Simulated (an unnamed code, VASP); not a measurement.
**One calculation of Zn2Ga2O3, two programs**

```
CELL_PARAMETERS angstrom
3.19118 0.00000 0.00000
-1.59559 2.76364 0.00000
0.00000 0.00000 11.53099
ATOMIC_POSITIONS crystal
Zn 0.00000 0.00000 0.50000
Zn 0.33333 0.66667 0.00000
Ga 0.00000 0.00000 0.71589
Ga 0.00000 0.00000 0.28411
O 0.33333 0.66667 0.77913
O 0.33333 0.66667 0.22087
O 0.00000 0.00000 0.00000
```

Alike in both runs: functional PBE; k mesh 4 × 4 × 2; occupations gaussian, width 0.15 eV; no spin polarisation.

The unnamed code relaxed the structure, and its values are those at the end. VASP's run is a single point on that final structure, the one shown.

```csv
,VASP,unnamed code
version,VASP 6.6.1,unnamed code
potentials or method,"VASP PAW PBE potentials, release 64 (Zn, Ga_d, O)","scalar-relativistic, plane waves, PAW"
plane-wave cutoff (eV),520,420
valence electrons in the cell,68,68
```

|  | VASP | unnamed code | unnamed code less VASP |
| --- | --- | --- | --- |
| gap on the k mesh at the Fermi level (eV) | none | none | - |
| pressure (GPa) | 0.6 | 0.0 | -0.62 |
| rms of the force components (eV/Å) | 0.028 | 0.022 | -0.0061 |

A gap of «none» marks a metal or a gap that the smearing closes. With one functional, cell and mesh, what is left measures potentials, basis and numerics.

The k mesh is coarse, so the values compare programs but aren't converged.

Run times:

|  | unnamed code | VASP |
| --- | --- | --- |
| wall time | 77 s | not given |
| run on | 1 thread | 1 core |
| processor | Intel Xeon at 2.7 GHz | Intel Xeon 6975P-C (Granite Rapids) |
| launch command | `dft run input.yaml --threads 1 --pin off --max-ram 2560MiB --backend cpu --events-out ev --progress --plain --runs-dir out` | `mpirun -np 1 vasp_std > vasp.out` |

Each time is that of a single run on a host shared with other jobs, which can slow it. The unnamed code's time covers its whole relaxation, of 16 steps. The unnamed code was a development build. These times show the scale of the cost.
